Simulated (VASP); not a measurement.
# Ge (Pm-3m) in VASP: single point with PBE

Aim: the single point of Ge with PBE.

Everything below comes from runs of VASP 6.6.1. Logs are shortened: lines on timing, memory, paths and dates and some standing lists are left out, and cuts for length are marked.

## Step 1: The cell of the first run

Symmetry: Pm-3m, No. 221, cubic system. Conventional cell: a = 2.712 Å, b = 2.712 Å, c = 2.712 Å, α = 90.00°, β = 90.00°, γ = 90.00°. Within 3.6 Å of Ge (site symmetry m-3m) lie 6 Ge at 2.71 Å.

This isn't the form of Ge at room conditions, which is diamond.

## Step 2: Single point, PBE, non-collinear spin, zero start, spin-orbit coupling

File INCAR:

```
PREC     = Accurate       # precision mode
ENCUT    = 520            # plane-wave cutoff, eV
EDIFF    = 1E-6           # SCF threshold, eV
ISMEAR   = -1             # smearing method
SIGMA    = 0.05           # smearing width, eV
LREAL    = False          # projectors in reciprocal space
LASPH    = True           # aspherical terms in the spheres
NELM     = 150            # most SCF steps
ALGO     = Normal         # electronic algorithm
ISIF     = 2              # what is computed and relaxed
LWAVE    = False          # write WAVECAR
LCHARG   = True           # write CHGCAR
MAGMOM   = 0 0 0          # initial moments
LORBIT   = 11             # projections on sites
LSORBIT  = True           # spin-orbit coupling
GGA_COMPAT= False        
LORBMOM  = True         
GGA      = PE             # functional
LVHAR    = True         
NBANDS   = 25             # bands
```

File KPOINTS:

```
Automatic mesh
0
Gamma
  13 13 13
```

File POSCAR:

```
Ge
1.0
    2.7120740320      0.0000000000      0.0000000000
    0.0000000000      2.7120740320      0.0000000000
    0.0000000000      0.0000000000      2.7120740320
Ge
1
Direct
    0.0000000000      0.0000000000      0.0000000000
```

Potentials or basis: VASP PAW PBE potentials, release 64 (Ge_d).

The run is started by

```bash
$ cat potpaw_PBE.64/Ge_d/POTCAR > POTCAR
$ mpirun -np 1 vasp_ncl > vasp.out
```

OUTCAR:

```text
PREC = Accurate
   ENCUT = 520
   EDIFF = 1E-6
   ISMEAR = -1
   LREAL = False
   LASPH = True
   NELM = 150
   ISIF = 2
   LORBIT = 11
   LSORBIT = True
   GGA = PE

 ion  position               nearest neighbor table
   1  0.000  0.000  0.000-

  LATTYP: Found a simple cubic cell.
 ALAT       =     2.7120740320

  Lattice vectors:

 A1 = (   2.7120740320,   0.0000000000,   0.0000000000)
 A2 = (   0.0000000000,   2.7120740320,   0.0000000000)
 A3 = (   0.0000000000,   0.0000000000,   2.7120740320)

Analysis of symmetry for initial positions (statically):
=====================================================================
 Subroutine PRICEL returns:
 Original cell was already a primitive cell.

 Routine SETGRP: Setting up the symmetry group for a
 simple cubic supercell.

 Subroutine GETGRP returns: Found 48 space group operations
 (whereof 48 operations were pure point group operations)
 out of a pool of 48 trial point group operations.

The static configuration has the point symmetry O_h .

Analysis of symmetry for dynamics (positions and initial velocities):
=====================================================================
 Subroutine PRICEL returns:
 Original cell was already a primitive cell.

 Routine SETGRP: Setting up the symmetry group for a
 simple cubic supercell.

 Subroutine GETGRP returns: Found 48 space group operations
 (whereof 48 operations were pure point group operations)
 out of a pool of 48 trial point group operations.

The dynamic configuration has the point symmetry O_h .

Analysis of structural, dynamic, and magnetic symmetry:
=====================================================================
 Subroutine PRICEL returns:
 Original cell was already a primitive cell.

 Routine SETGRP: Setting up the symmetry group for a
 simple cubic supercell.

 Subroutine GETGRP returns: Found 48 space group operations
 (whereof 48 operations were pure point group operations)
 out of a pool of 48 trial point group operations.

The overall configuration has the point symmetry O_h .

 Subroutine INISYM returns: Found 48 space group operations
 (whereof 48 operations are pure point group operations),
 and found     1 'primitive' translations

----------------------------------------------------------------------------------------

                                     Primitive cell

  volume of cell :      19.9482

  direct lattice vectors                    reciprocal lattice vectors
     2.712074032  0.000000000  0.000000000     0.368721498  0.000000000  0.000000000
     0.000000000  2.712074032  0.000000000     0.000000000  0.368721498  0.000000000
     0.000000000  0.000000000  2.712074032     0.000000000  0.000000000  0.368721498

  length of vectors
     2.712074032  2.712074032  2.712074032     0.368721498  0.368721498  0.368721498

  position of ions in fractional coordinates (direct lattice)
     0.000000000  0.000000000  0.000000000

  ion indices of the primitive-cell ions
   primitive index   ion index
                 1           1

----------------------------------------------------------------------------------------

 KPOINTS: Automatic mesh

Automatic generation of k-mesh.
 Grid dimensions read from file:
 generate k-points for:   13   13   13

 Generating k-lattice:

  Cartesian coordinates                     Fractional coordinates (reciprocal lattice)
     0.028363192  0.000000000  0.000000000     0.076923077  0.000000000  0.000000000
     0.000000000  0.028363192  0.000000000     0.000000000  0.076923077  0.000000000
     0.000000000  0.000000000  0.028363192     0.000000000  0.000000000  0.076923077

  Length of vectors
     0.028363192  0.028363192  0.028363192

  Shift w.r.t. Gamma in fractional coordinates (k-lattice)
     0.000000000  0.000000000  0.000000000

 Subroutine IBZKPT returns following result:
 ===========================================

 Found     84 irreducible k-points:

 Following reciprocal coordinates:
[... 41 lines left out ...]
   LASPH  =      T    aspherical Exc in radial PAW
   ENCUT  =  520.0 eV  38.22 Ry    6.18 a.u.   5.04  5.04  5.04*2*pi/ulx,y,z
   NELM   =    150;   NELMIN=  2; NELMDL= -5     # of ELM steps
   EDIFF  = 0.1E-05   stopping-criterion for ELM
   LREAL  =      F    real-space projection
   EDIFFG = 0.1E-04   stopping-criterion for IOM
   NSW    =      0    number of steps for IOM
   IBRION =     -1    ionic relax: 0-MD 1-quasi-New 2-CG
   NFREE  =      0    steps in history (QN), initial steepest desc. (CG)
   ISIF   =      2    stress and relaxation
   ISYM   =      2    0-nonsym 1-usesym 2-fastsym
   POTIM  = 0.5000    time-step for ionic-motion
   TEBEG  =    0.0;   TEEND  =   0.0 temperature during run
   PSTRESS=    0.0 pullay stress
   NELECT =      14.0000    total number of electrons
   NUPDOWN=      -1.0000    fix difference up-down
   EMIN   =  10.00;   EMAX   =-10.00  energy-range for DOS
   EFERMI =   0.00;   METHOD = LEGACY
   ISMEAR =    -1;   SIGMA  =   0.05  broadening in eV -4-tet -1-fermi 0-gaus
   EFERMI_NEDOS =   21; number of points for ismear=-14 and -15
   IALGO  =     38    algorithm
   IMIX   =      4    mixing-type and parameters
     AMIX     =   0.40;   BMIX     =  1.00
     AMIX_MAG =   1.60;   BMIX_MAG =  1.00
  volume/ion in A,a.u.               =      19.95       134.62
  Fermi-wavevector in a.u.,A,eV,Ry     =   1.454842  2.749254 28.797637  2.116567
  Thomas-Fermi vector in A             =   2.571946
   LORBIT       =     11    0 simple, 1 ext, 2 COOP (PROOUT), +10 PAW based schemes
   GGA     = PE    functional components
   LHFCALC =     F    Hartree Fock is set to
   AEXX    =    0.0000 exact exchange contribution
   IVDW    =     0    specifies the selected vdW correction
   LEPSILON=     F    determine dielectric tensor
   LRPA    =     F    only Hartree local field effects (RPA)
  energy-cutoff  :      520.00
  volume of cell :       19.95
 maximum number of plane-waves:      1104
   NGX = 11   NGY = 11   NGZ = 11

 number of electron      13.9999970 magnetization      -0.0000000     -0.0000000     -0.0000000

 number of electron      13.9999970 magnetization       0.0000000      0.0000000      0.0000000

 Free energy of the ion-electron system (eV)
  ---------------------------------------------------
  ext. energy  EPLUGINS =         0.00000000
  ---------------------------------------------------
  free energy    TOTEN  =        -4.28959756 eV

  energy without entropy =       -4.28505663  energy(sigma->0) =       -4.28732710

 E-fermi :   5.9698     XC(G=0): -10.8981

 val. band max:        5.9647799087   @ k =   0.2308   0.0000   0.0000
 cond. band min:       5.9736946498   @ k =   0.4615   0.4615   0.3846
 fundamental gap:      0.0089147411
 Fermi energy:         5.9697840688

 k-point     1 :       0.0000    0.0000    0.0000
  band No.  band energies     occupation
      1     -18.9894      1.00000
      2     -18.9894      1.00000
      3     -18.9894      1.00000
      4     -18.9894      1.00000
      5     -18.4070      1.00000
      6     -18.4070      1.00000
[... 661 lines left out ...]
     24      24.8731      0.00000
     25      25.4237      0.00000

 [... further k-points ...]

------------------------ aborting loop because EDIFF is reached ----------------------------------------

  FORCE on cell =-STRESS in cart. coord.  units (eV):
  Direction    XX          YY          ZZ          XY          YZ          ZX
  --------------------------------------------------------------------------------------
  -------------------------------------------------------------------------------------
  Total       -0.0076200     -0.0076200     -0.0076200      0.0000000      0.0000000      0.0000000
  in kB       -0.6120137     -0.6120137     -0.6120137      0.0000000      0.0000000      0.0000000
  external PRESSURE =      -0.6120137 kB  Pullay stress =       0.0000000 kB

 VOLUME and BASIS-vectors are now :
 -----------------------------------------------------------------------------
  energy-cutoff  :      520.00
  volume of cell :       19.95
      direct lattice vectors                 reciprocal lattice vectors
     2.712074032  0.000000000  0.000000000     0.368721498  0.000000000  0.000000000
     0.000000000  2.712074032  0.000000000     0.000000000  0.368721498  0.000000000
     0.000000000  0.000000000  2.712074032     0.000000000  0.000000000  0.368721498

 POSITION                                       TOTAL-FORCE (eV/Angst)
 -----------------------------------------------------------------------------------
      0.00000      0.00000      0.00000         0.000000      0.000000      0.000000
 -----------------------------------------------------------------------------------
    total drift:                                0.000000      0.000000      0.000000

  FREE ENERGIE OF THE ION-ELECTRON SYSTEM (eV)
  ---------------------------------------------------
  free  energy   TOTEN  =        -4.2895975617 eV

  energy  without entropy=       -4.2850566324  energy(sigma->0) =       -4.28732710

 orbital moment (x)

 # of ion     p       d       tot
 ----------------------------------------
  1         0.000  -0.000  -0.000
 ----------------------------------------
            0.000  -0.000  -0.000

 orbital moment (y)

 # of ion     p       d       tot
 ----------------------------------------
  1        -0.000   0.000   0.000
 ----------------------------------------
           -0.000   0.000   0.000

 orbital moment (z)

 # of ion     p       d       tot
 ----------------------------------------
  1         0.000   0.000   0.000
 ----------------------------------------
            0.000   0.000   0.000

 Spin-Orbit-Coupling matrix elements

 Ion:    1  E_soc:     -0.0191708
 l=   1
     0.0000000    -0.0022657    -0.0022657
    -0.0022657     0.0000000    -0.0022657
    -0.0022657    -0.0022657     0.0000000
 l=   2
     0.0000000    -0.0001889     0.0000000    -0.0001889    -0.0007405
    -0.0001889     0.0000000    -0.0005554    -0.0001889    -0.0001851
     0.0000000    -0.0005554     0.0000000    -0.0005554     0.0000000
    -0.0001889    -0.0001889    -0.0005554     0.0000000    -0.0001851
    -0.0007405    -0.0001851     0.0000000    -0.0001851     0.0000000
 l=   3
     0.0000000     0.0000000     0.0000000     0.0000000     0.0000000     0.0000000     0.0000000
     0.0000000     0.0000000     0.0000000     0.0000000     0.0000000     0.0000000     0.0000000
     0.0000000     0.0000000     0.0000000     0.0000000     0.0000000     0.0000000     0.0000000
     0.0000000     0.0000000     0.0000000     0.0000000     0.0000000     0.0000000     0.0000000
     0.0000000     0.0000000     0.0000000     0.0000000     0.0000000     0.0000000     0.0000000
     0.0000000     0.0000000     0.0000000     0.0000000     0.0000000     0.0000000     0.0000000
     0.0000000     0.0000000     0.0000000     0.0000000     0.0000000     0.0000000     0.0000000

 total charge

# of ion       s       p       d       tot
------------------------------------------
    1        1.206   1.026  10.016  12.249

 magnetization (x)

# of ion       s       p       d       tot
------------------------------------------
    1       -0.000   0.000  -0.000  -0.000

 magnetization (y)

# of ion       s       p       d       tot
------------------------------------------
    1       -0.000  -0.000  -0.000  -0.000

 magnetization (z)

# of ion       s       p       d       tot
------------------------------------------
    1       -0.000  -0.000   0.000  -0.000
```

Wall time 22 s (1 thread of Intel Xeon 6975P-C (Granite Rapids), shared host); peak memory 0.2 GiB.

What came out:

```
Free energy                                           : -4.2896 eV
Pressure                                              : -0.1 GPa
Net moment                                            : 0.00 μB per cell
Valence electrons inside the program's atomic spheres : Ge 12.25
```

Moments on the atoms (μB; x, y, z):
```
Ge  0.00 0.00 0.00
```
